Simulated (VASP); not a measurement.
System: SH2, in a box.

```
S H
1.0
    12.32557    0.00000    0.00000
     0.00000   12.82557    0.00000
     0.00000    0.00000   13.32557
S H
1 2
Direct
  0.52947 0.51106 0.45948
  0.51624 0.43129 0.52448
  0.46635 0.57430 0.51581
```

Base run:

- Program: VASP 6.6.1
- Functional: PBE
- Dispersion: D3(BJ)
- Potentials or basis: VASP PAW PBE potentials, release 64 (S, H)
- Cutoff: 400 eV
- k mesh: 1 × 1 × 1
- Occupations: gaussian, width 0.005 eV
- Spin: no spin polarisation

Its results: gap between the frontier levels 5.37 eV; largest force 0.047 eV/Å.

Question: The run is repeated on the same cell with these changes: functional from PBE to revPBE. What comes out?

Answer: Gap between the frontier levels 5.31 eV; largest force 0.039 eV/Å.

Caveats: the PAW data sets were made with another functional, which shifts forces and pressure a little (at least some runs).

Wall-clock times with 3 atoms in the input: PBE+D3(BJ) single point, 83 s; revPBE+D3(BJ) single point, 1.8 min. They ran on one MPI rank of AMD EPYC 7R43 (Zen 3). Each time covers all that its run computed. The hosts were shared with other jobs, which can slow a run.
